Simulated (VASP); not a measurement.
Write the native input for VASP 6.6.1 that does the following.

```
Task                   : single point
Functional             : PBE
Dispersion             : D3(BJ)
Potentials or basis    : VASP PAW PBE potentials, release 64 (Se, W_sv)
Cutoff                 : 520 eV
k mesh                 : 9 × 9 × 1
Occupations            : gaussian, width 0.05 eV
Spin                   : no spin polarisation
Dipole correction      : yes
Further INCAR settings : ALGO = Normal; EDIFF = 1e-06; NBANDS = 35
```

The structure of WSe2 lies in POSCAR:

```
WSe2
1.0
    3.2854926209      0.0000000000      0.0000000000
   -1.6427463104      2.8453200736      0.0000000000
    0.0000000000      0.0000000000     24.2386466044
Se W
4 2
Direct
    0.3333333333      0.6666666667      0.1856539300
    0.3333333333      0.6666666667      0.3246601772
    0.5000000000      1.0000000000      0.4550304925
    0.5000000000      1.0000000000      0.5940367397
    0.6666666667      0.3333333333      0.2551570536
    0.8333333333      0.6666666667      0.5245336161
```

This cell differs from its parent crystal: layers slid over each other.

One way to write it, as run:

INCAR

```
SYSTEM = WSe2
  ALGO = Normal
  DIPOL = 0.5 0.5 0.390
  EDIFF = 1E-6
  ENCUT = 520
  GGA = PE
  IDIPOL = 3
  ISIF = 2
  ISMEAR = 0
  IVDW = 12
  LASPH = .True.
  LCHARG = .False.
  LDIPOL = .True.
  LREAL = .False.
  LWAVE = .False.
  NBANDS = 35
  NELM = 80
  PREC = Accurate
  SIGMA = 0.05
```

KPOINTS

```
k-points
0
Gamma
  9 9 1
  0 0 0
```

Potentials or basis: VASP PAW PBE potentials, release 64 (Se, W_sv).

Run with:

```bash
$ cat potpaw_PBE.64/Se/POTCAR potpaw_PBE.64/W_sv/POTCAR > POTCAR
$ mpirun -np 1 vasp_std > vasp.out
```

Results of the run:

| Property | Result |
| --- | --- |
| Largest force | 0.194 eV/Å |
| Band gap on the k mesh | 1.38 eV (least direct gap 1.63 eV) |
| Dispersion energy per atom | -0.399 eV |

Caveat: the cell differs from its parent crystal (layers slid over each other); spin-orbit coupling is left out, which moves the levels of the heavy elements.

It took 4.3 min on 1 thread of Intel(R) Xeon(R) Platinum 8375C CPU @ 2.90GHz (Ice Lake), with other jobs on the host, peak memory 0.41 GiB.
